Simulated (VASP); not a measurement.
## LiAl72O108 (a cell with a defect): single point with PBE

LiAl72O108 (a cell with a defect):

```xyz
181
Lattice="-7.2118 12.4912 0.0000 -14.4237 0.0000 0.0000 -4.8079 2.7758 8.7484" Properties=species:S:1:pos:R:3 pbc="T T T"
Al   -4.8039    2.7843    4.1258
Al   -2.4025    1.3892    2.4315
Al   -7.2036    4.1482    1.9598
Al   -4.8099    2.7739    0.2521
Al   -7.2126    4.1700    8.5012
Al   -4.8039    2.7772    6.8101
Al   -9.6109    5.5517    6.3220
Al   -7.2121    4.1698    4.6305
Al   -9.6167    2.7648    4.1402
Al   -7.2156    1.3825    2.4378
Al  -12.0404    4.1403    1.9690
Al   -9.6243    2.7227    0.2651
Al  -12.0186    4.1520    8.5071
Al   -9.6299    2.7792    6.8151
Al  -14.4264    5.5440    6.3282
Al  -12.0293    4.1560    4.6432
Al  -14.4309    2.7680    4.1311
Al  -12.0249    1.3752    2.4398
Al  -16.8294    4.1589    1.9415
Al  -14.4266    2.7702    0.2497
Al  -16.8418    4.1522    8.5087
Al  -14.4287    2.7669    6.8122
Al  -19.2301    5.5497    6.3181
Al  -16.8257    4.1613    4.6236
Al   -7.2022    6.9439    4.1351
Al   -4.8068    5.5469    2.4336
Al   -9.6193    8.3250    1.9436
Al   -7.2210    6.9202    0.2564
Al   -9.6110    8.3241    8.5036
Al   -7.2098    6.9367    6.8107
Al  -11.9199    9.7725    6.2731
Al   -9.6059    8.3294    4.6236
Al  -12.0235    6.9369    4.1442
Al   -9.6206    5.5447    2.5493
Al  -14.4273    8.3237    1.8965
Al  -12.0316    6.9441    0.2549
Al  -14.4656    8.2367    8.7486
Al  -12.0102    6.9214    6.8340
Al  -16.8439    9.7213    6.3192
Al  -14.4345    8.3075    4.4972
Al  -16.8380    6.9276    4.1311
Al  -14.4284    5.5395    2.4345
Al  -19.2390    8.3193    1.9366
Al  -16.8287    6.9320    0.2449
Al  -19.2355    8.3203    8.5026
Al  -16.8310    6.9335    6.8209
Al  -21.6317    9.7094    6.3125
Al  -19.2302    8.3253    4.6180
Al   -9.6085   11.1122    4.1158
Al   -7.2136    9.7101    2.4277
Al  -12.0177   12.4954    1.9330
Al   -9.6200   11.1117    0.2498
Al  -12.0267   12.4825    8.4945
Al   -9.5839   11.1209    6.8088
Al  -14.4294   13.9337    6.3093
Al  -12.0201   12.5161    4.6037
Al  -14.4250   11.1115    4.1050
Al  -12.0166    9.7184    2.4346
Al  -16.8357   12.4755    1.9446
Al  -14.4330   11.1050    0.2464
Al  -16.8452   12.5013    8.5116
Al  -14.4485   11.2321    6.7979
Al  -19.2367   13.8727    6.3183
Al  -16.8361   12.4938    4.6203
Al  -19.2358   11.0957    4.1258
Al  -16.8382    9.7069    2.4295
Al  -21.6398   12.4839    1.9378
Al  -19.2367   11.0941    0.2471
Al  -21.6366   12.4887    8.5022
Al  -19.2380   11.1011    6.8067
Al  -24.0414   13.8803    6.3122
Al  -21.6303   12.4898    4.6194
O    -3.8767    1.3894    1.0904
O    -3.1399    2.8879    3.2799
O    -6.4820    2.6583    1.0954
O    -4.0720    4.2755    1.0947
O    -5.5442    1.2778    3.2795
O    -5.7406    4.1634    3.2815
O    -6.2736    2.7928    5.4672
O    -5.5442    4.2747    7.6556
O    -8.8842    4.0538    5.4706
O    -6.4713    5.6689    5.4713
O    -7.9530    2.6776    7.6508
O    -8.1462    5.5539    7.6546
O    -8.6843    1.3651    1.1019
O    -7.9465    2.8796    3.2945
O   -11.2901    2.6540    1.1071
O    -8.9048    4.2241    1.1657
O   -10.3560    1.2678    3.2862
O   -10.5637    4.1559    3.3154
O   -11.0937    2.7718    5.4801
O   -10.3585    4.2783    7.6582
O   -13.6933    4.0520    5.4796
O   -11.2968    5.6716    5.4829
O   -12.7634    2.6563    7.6612
O   -12.9637    5.5405    7.6661
O   -13.4952    1.3804    1.0947
O   -12.7626    2.8802    3.2892
O   -16.0917    2.6623    1.0938
O   -13.6907    4.2723    1.1011
O   -15.1605    1.2690    3.2803
O   -15.3586    4.1612    3.2874
O   -15.8960    2.7754    5.4712
O   -15.1695    4.2718    7.6644
O   -18.4900    4.0559    5.4694
O   -16.0872    5.6735    5.4783
O   -17.5666    2.6547    7.6565
O   -17.7601    5.5483    7.6609
O    -6.2824    5.5425    1.1004
O    -5.5417    7.0478    3.2794
O    -8.8875    6.7976    1.1349
O    -6.4876    8.4271    1.0830
O    -7.9419    5.4337    3.3024
O    -8.1468    8.3217    3.2778
O    -8.6837    6.9392    5.4685
O    -7.9485    8.4379    7.6525
O   -11.2827    8.2219    5.4813
O    -8.8805    9.8322    5.4693
O   -10.3501    6.8255    7.6608
O   -10.5547    9.7178    7.6419
O   -11.1169    5.5491    1.1487
O   -10.3607    7.0542    3.3069
O   -13.6907    6.8212    1.0929
O   -11.2866    8.4371    1.0977
O   -12.7705    5.4375    3.3044
O   -12.9522    8.3155    3.2689
O   -13.5121    6.9828    5.4989
O   -12.7735    8.3856    7.7424
O   -16.0450    8.2370    5.4884
O   -13.6435    9.8319    5.4269
O   -15.1605    6.8443    7.6894
O   -15.3297    9.7226    7.6878
O   -15.8960    5.5478    1.0957
O   -15.1692    7.0458    3.2731
O   -18.4997    6.8238    1.0876
O   -16.0958    8.4338    1.0920
O   -17.5635    5.4356    3.2833
O   -17.7544    8.3209    3.2875
O   -18.2864    6.9458    5.4732
O   -17.5549    8.4408    7.6621
O   -20.8966    8.2135    5.4651
O   -18.4948    9.8240    5.4683
O   -19.9648    6.8239    7.6554
O   -20.1612    9.7095    7.6554
O    -8.6925    9.7017    1.0790
O    -7.9493   11.2088    3.2735
O   -11.2874   10.9908    1.0978
O    -8.8820   12.6036    1.0913
O   -10.3532    9.6000    3.2836
O   -10.5483   12.4955    3.2724
O   -11.0653   11.1400    5.4454
O   -10.3579   12.5959    7.6505
O   -13.6985   12.4063    5.4619
O   -11.2850   13.9997    5.4657
O   -12.7758   10.9731    7.6244
O   -12.9607   13.8766    7.6486
O   -13.4938    9.7150    1.0922
O   -12.7576   11.2170    3.2817
O   -16.0954   10.9804    1.0973
O   -13.6892   12.5996    1.0969
O   -15.1586    9.6003    3.2697
O   -15.3621   12.4857    3.2819
O   -15.8846   11.1046    5.4784
O   -15.1871   12.6452    7.6628
O   -18.4958   12.3732    5.4718
O   -16.0981   13.9957    5.4699
O   -17.5603   10.9872    7.6573
O   -17.7690   13.8802    7.6604
O   -18.3038    9.7054    1.0938
O   -17.5638   11.2057    3.2865
O   -20.9060   10.9797    1.0893
O   -18.5010   12.5943    1.0982
O   -19.9684    9.5932    3.2752
O   -20.1668   12.4819    3.2820
O   -20.7024   11.0969    5.4657
O   -19.9701   12.5971    7.6579
O   -23.2925   12.3825    5.4680
O   -20.9009   13.9903    5.4707
O   -22.3636   10.9860    7.6568
O   -22.5730   13.8720    7.6578
Li   -9.3185    6.0821   -2.0066
```

```yaml
Program: VASP 6.6.1
Task: single point
Functional: PBE
Potentials_or_basis: VASP PAW PBE potentials, release 64 (Al, O, Li_sv)
Cutoff: 520 eV
k_mesh: 1 × 1 × 1
Occupations: fermi-dirac, width 0.01 eV
Spin: no spin polarisation
Dipole_correction: no
Charge: 1
Further_INCAR_settings: LREAL = Auto; ALGO = Normal; EDIFF = 1e-06; NBANDS = 530; NELECT = 866.0
```

```
Largest force : 1.926 eV/Å
```

Levels at points of the mesh, in eV from the Fermi level:
```csv
k point,band 429,band 430,band 431,band 432,band 433,band 434,band 435,band 436,band 437,band 438
"(0.00, 0.00, 0.00)",-0.50,-0.49,-0.38,-0.38,-0.34,5.50,7.39,7.41,7.46,7.48
```

Wall time 4.1 min on 1 × NVIDIA H100 80GB with 1 thread of AMD EPYC 7R13 Processor (Zen 3) (shared host), peak memory 2.2 GiB.

Caveat: the k points lie up to 0.72 Å⁻¹ apart; the cell carries a net charge on a neutralising background, which shifts energy and pressure; the cell is charged against a uniform background, so pressure and absolute levels hang on convention.
